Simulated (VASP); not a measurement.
Input of a VASP 6.6.1 run:

File INCAR:

```
PREC = Accurate ; ENCUT = 400
EDIFF = 1E-6 ; ISMEAR = 0
SIGMA = 0.05 ; LREAL = False
LASPH = True ; NELM = 120
ALGO = Normal ; ISIF = 2
LWAVE = False ; LCHARG = False
LDIPOL = True ; IDIPOL = 3
DIPOL = 0.5 0.5 0.396 ; GGA = PE
IVDW = 12 ; NBANDS = 18
GGA_COMPAT = False ; NELMDL = -8
```

File KPOINTS:

```
Automatic mesh
0
Gamma
  9 9 1
```

The input POSCAR:

```
SbP
1.0
    3.6961416614      0.0000000000      0.0000000000
   -1.8480708307      3.2009525747      0.0000000000
    0.0000000000      0.0000000000     20.3851464766
P Sb
2 2
Direct
    0.3333333333      0.6666666667      0.2915148657
    0.8333333333      0.6666666667      0.5707659001
    0.6666666667      0.3333333333      0.2207489657
    0.5000000000      1.0000000000      0.5000000000
```

Potentials or basis: VASP PAW PBE potentials, release 64 (P, Sb).

Run with:

```bash
$ cat potpaw_PBE.64/P/POTCAR potpaw_PBE.64/Sb/POTCAR > POTCAR
$ mpirun -np 1 vasp_std > vasp.out
```

Task: What does it give for the band gap on the k mesh?

Result: 0.98 eV (least direct gap 1.50 eV).

Task: What does it give for the largest force?

Result: 0.124 eV/Å.

Task: What does it give for the dispersion energy per atom?

Result: -0.257 eV.

Forces on the atoms (eV/Å):
```
P    0.000 -0.007  0.108
P    0.000  0.004  0.042
Sb   0.000 -0.006 -0.027
Sb   0.000  0.009 -0.123
```

Caveat: the cell differs from its parent crystal (layers slid over each other); spin-orbit coupling is left out, which moves the levels of the heavy elements.

The PBE+D3(BJ) single point behind this (4 atoms in its input) needed 95 s of wall time on one MPI rank of Intel Xeon 8481C. The host was shared with other jobs, which can slow a run.
